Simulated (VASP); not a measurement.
Runs of VASP 6.6.1 on CsI. The structure is that of space group Fm-3m (No. 225), or close to it. The cells are those of the table. 

```tsv
task	level	potentials or basis	spin	cell	k mesh	cutoff (eV)	smearing	gap on the mesh (eV)	pressure (GPa)
single point	PBE	VASP PAW PBE potentials, release 64 (Cs_sv, I)	off	a = 5.701 Å, angles 60.0°, 2 atoms	4 × 4 × 4	500	gaussian 0.1 eV	3.71	-0.5
single point	LDA	VASP PAW LDA potentials, release 64 (Cs_sv, I)	off	a = 5.752 Å, angles 60.0°, 2 atoms	4 × 4 × 4	500	gaussian 0.1 eV	(a)	-1.7
single point	PBE	VASP PAW PBE potentials, release 64 (Cs_sv, I)	off	a = 5.523 Å, angles 60.0°, 2 atoms	4 × 4 × 4	500	gaussian 0.272114 eV	3.90	0.2
electric field gradients	PBEsol	VASP PAW PBE potentials, release 64 (Cs_sv, I)	off	a = 5.499 Å, angles 60.0°, 2 atoms	4 × 4 × 4	400	gaussian 0.1 eV	3.80	(c)
single point	PBE	VASP PAW PBE potentials, release 64 (Cs_sv, I)	collinear, zero start	a = 5.523 Å, angles 60.0°, 2 atoms	3 × 3 × 3	500	gaussian 0.01 eV	(b)	0.2
single point	BLYP	VASP PAW PBE potentials, release 64 (Cs_sv, I)	off	a = 5.523 Å, angles 60.0°, 2 atoms	4 × 4 × 4	500	fermi-dirac 0.025852 eV	3.90	0.9
single point	PBE	VASP PAW PBE potentials, release 64 (Cs_sv, I)	off	a = 5.523 Å, angles 60.0°, 2 atoms	4 × 4 × 4	500	fermi-dirac 0.0041 eV	3.90	0.2
single point	PBE	VASP PAW PBE potentials, release 64 (Cs_sv, I)	off	a = 5.523 Å, angles 60.0°, 2 atoms	4 × 4 × 4	500	gaussian 0.1 eV	3.90	0.2
single point	PBE	VASP PAW PBE potentials, release 64 (Cs_sv, I)	off	a = 5.523 Å, angles 60.0°, 2 atoms	4 × 4 × 4	500	gaussian 0.01 eV	3.90	0.2
single point	PBEsol	VASP PAW PBE potentials, release 64 (Cs_sv, I)	off	a = 5.523 Å, angles 60.0°, 2 atoms	4 × 4 × 4	500	gaussian 0.1 eV	3.78	-0.5
single point	RPBE	VASP PAW PBE potentials, release 64 (Cs_sv, I)	off	a = 5.523 Å, angles 60.0°, 2 atoms	4 × 4 × 4	500	gaussian 0.065 eV	4.19	1.0
```

Task: Fill in the values left out.

Result: (a) 3.33; (b) 3.89; (c) -0.4.

Caveats: some runs use coarse meshes; spin-orbit coupling is left out, which moves the levels of the heavy elements; the PAW data sets were made with another functional, which shifts forces and pressure a little (at least some runs).

A k mesh can miss the band edges, and the runs leave out spin-orbit coupling on Cs, I.

Cost: 11 timed runs behind this (inputs of 2 atoms) took 11 to 22 s of wall time each (median 14 s), on one MPI rank of Intel Xeon Platinum 8488C (Sapphire Rapids). For example: RPBE single point, 12 s; LDA single point, 14 s; PBE single point (6 runs), 11 to 22 s each; PBEsol single point, 14 s; BLYP single point, 22 s. Launch command: `mpirun -np 1 vasp_std > vasp.out`. The times give a sense of scale, and aren't a controlled comparison. The hosts were shared with other jobs, which can slow a run.
